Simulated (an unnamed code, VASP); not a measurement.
**WS2: VASP beside the unnamed code**

INCAR

```
SYSTEM = WS2
PREC = Accurate
ENCUT = 400
EDIFF = 1E-6
ISMEAR = 0
SIGMA = 0.04
LREAL = .False.
LASPH = .True.
NELM = 120
ALGO = Normal
ISIF = 2
LWAVE = .False.
LCHARG = .False.
LDIPOL = .True.
IDIPOL = 3
DIPOL = 0.5 0.5 0.633
GGA = PS
IVDW = 12
NBANDS = 20
GGA_COMPAT = .False.
NELMDL = -8
```

File KPOINTS:

```
regular mesh
0
Gamma
  12 12 1
  0 0 0
```

POSCAR

```
WS2
1.0
    3.1203657833      0.0000000000      0.0000000000
   -1.5601828917      2.7023160375      0.0000000000
    0.0000000000      0.0000000000     24.4600000000
S W
2 1
Direct
    0.6666666667      0.3333333333      0.5686320860
    0.6666666667      0.3333333333      0.6971902079
    0.3333333333      0.6666666667      0.6328568830
```

Input for the unnamed code:

```yaml
crystal:
  lattice:
    - [3.1203657833, 0.0, 0.0]
    - [-1.5601828917, 2.7023160375, 0.0]
    - [0.0, 0.0, 24.46]
  atoms:
    - { symbol: S, position: [0.6666666667, 0.3333333333, 0.568632086] }
    - { symbol: W, position: [0.3333333333, 0.6666666667, 0.632856883] }
    - { symbol: S, position: [0.6666666667, 0.3333333333, 0.6971902079] }
basis:
  ecutwfc: 420
kpoints:
  mp_grid: { grid: [12, 12, 1] }
hamiltonian:
  xc: pbesol
  dispersion: d3bj
  pseudopotentials: { kind: paw, paw: { folder: soft_1 } }
scf:
  occupations: { method: gaussian, width: 0.04 }
  n_extra_bands: 7
  max_iter: 160
output:
  forces: true
  eigenvalues: true
  write_density: true
  write_potential: true
  elf: true
  volumetric_format: npy
efield:
  axis: 3
  dipole_correction: true
```

Alike in both runs: task single point; functional PBEsol; dispersion D3(BJ); k mesh 12 × 12 × 1; occupations gaussian, width 0.04 eV; no spin polarisation.

|  | VASP | unnamed code |
| --- | --- | --- |
| version | VASP 6.6.1 | unnamed code |
| potentials or method | VASP PAW PBE potentials, release 64 (S, W_sv) | scalar-relativistic, plane waves, PAW |
| plane-wave cutoff (eV) | 400 | 420 |
| valence electrons in the cell | 26 | 26 |

|  | VASP | unnamed code | unnamed code less VASP |
| --- | --- | --- | --- |
| gap on the k mesh at the Fermi level (eV) | 1.99 | 1.99 | 0.000 |
| least direct gap on the mesh (eV) | 2.05 | 2.05 | -0.004 |
| rms of the force components (eV/Å) | 0.031 | 0.024 | -0.0071 |

VASP's potentials were made for PBE, not for PBEsol, and the unnamed code warns of the same on its side. The unnamed code's warnings: xc potential rough in thin density.

Spin-orbit coupling is off throughout.

How long it took:

|  | VASP | unnamed code |
| --- | --- | --- |
| wall time | not given | 4 s |
| run on | 1 core | 2 threads |
| processor | AMD EPYC 7R13 | Intel Xeon Platinum 8488C (Sapphire Rapids) |
| launch command | `mpirun -np 1 vasp_std > vasp.out` | `dft run input.yaml --threads 2 --pin off --max-ram 5120MiB --backend cpu --events-out ev --progress --plain --runs-dir out` |

Each time is that of a single run on a host shared with other jobs, which can slow it. A run may also have computed things that aren't shown. The unnamed code was a development build. These times show the scale of the cost.
